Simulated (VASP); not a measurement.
Runs of VASP 6.6.1 on WS2. The structure is that of space group Amm2 (No. 38), or close to it. The cells are those of the table. 

```tsv
cell	gap on the mesh (eV)	largest force (eV/Å)
a = 3.382, b = 3.206, c = 16.953 Å, angles 90.0, 90.0, 121.8°, 3 atoms	1.43	0.77
a = 3.559, b = 3.254, c = 16.953 Å, angles 90.0, 90.0, 123.1°, 3 atoms	1.09	1.20
a = 2.792, b = 3.061, c = 16.953 Å, angles 90.0, 90.0, 117.1°, 3 atoms	(a)	1.78
a = 2.674, b = 3.035, c = 16.953 Å, angles 90.0, 90.0, 116.1°, 3 atoms	0.75	2.55
```

Alike in all rows: task single point; level PBEsol; potentials or basis VASP PAW PBE potentials, release 64 (W_sv, S); no spin polarisation; k mesh 12 × 12 × 2; cutoff (eV) 520; smearing gaussian 0.05 eV.

Question: Estimate the missing entries.

Answer: (a) 1.56.

Caveats: there is no dipole correction, which matters where the two faces differ; the PAW data sets were made with another functional, which shifts forces and pressure a little; spin-orbit coupling is left out, which moves the levels of the heavy elements.

A k mesh can miss the band edges, and the runs leave out spin-orbit coupling on W.

Time and hardware: 4 timed runs behind this (PBEsol single point; inputs of 3 atoms) took 1.8 to 2.7 min of wall time each, on one MPI rank of Intel Xeon 6975P-C (Granite Rapids). Launch command: `mpirun -np 1 vasp_std > vasp.out`. The hosts were shared with other jobs, which can slow a run.
